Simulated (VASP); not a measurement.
## Al: elastic constants with PBEsol

Al:

```
Al
1.0
     0.00000    1.99165    1.99165
     1.99165    0.00000    1.99165
     1.99165    1.99165    0.00000
Al
1
Direct
  0.00000 0.00000 0.00000
```

* Program: VASP 6.6.1
* Task: elastic constants
* Functional: PBEsol
* Potentials or basis: VASP PAW PBE potentials, release 64 (Al)
* Cutoff: 600 eV
* k mesh: 24 × 24 × 24
* Occupations: fermi-dirac, width 0.05 eV
* Spin: no spin polarisation
* Dipole correction: no
* Ions in elastic constants: relaxed
* Further INCAR settings: ALGO = Normal; EDIFF = 1e-08; IBRION = 6; POTIM = 0.015; NSW = 1; ISIF = 3

```
Elastic constants C11, C12, C44 : 119, 78, 25 GPa
Voigt bulk modulus              : 92 GPa
```

Elastic tensor in Voigt notation (GPa, in the Cartesian axes of the cell as first typed):
```
119  78  78   0   0   0
 78 119  78   0   0   0
 78  78 119   0   0   0
  0   0   0  25   0   0
  0   0   0   0  25   0
  0   0   0   0   0  25
```

Clamped-ion elastic tensor (GPa):
```
119  78  78   0   0   0
 78 119  78   0   0   0
 78  78 119   0   0   0
  0   0   0  25   0   0
  0   0   0   0  25   0
  0   0   0   0   0  25
```

Wall time 24 min on 1 thread of Oxide Virtual Turin-like Processor, on a shared host, peak memory 0.65 GiB.

Pressure term: the cell is under a pressure of 2.0 GPa, the mean of the first three numbers on OUTCAR's first "in kB" line. With IBRION = 6, VASP's tables follow a convention in which the nine constants of the upper-left block (C11, C12, …, C33) lack the cell's pressure, while stability, moduli and sound speeds follow from the slopes of stress against strain, which include it. So 2.0 GPa was added to those nine, and the others, such as C44, are unchanged. That makes C11 119 GPa in place of 117, and the Voigt bulk modulus 92 GPa in place of 90.

Caveat: the cell is under stress, which shifts elastic constants; the PAW data sets were made with another functional, which shifts forces and pressure a little.
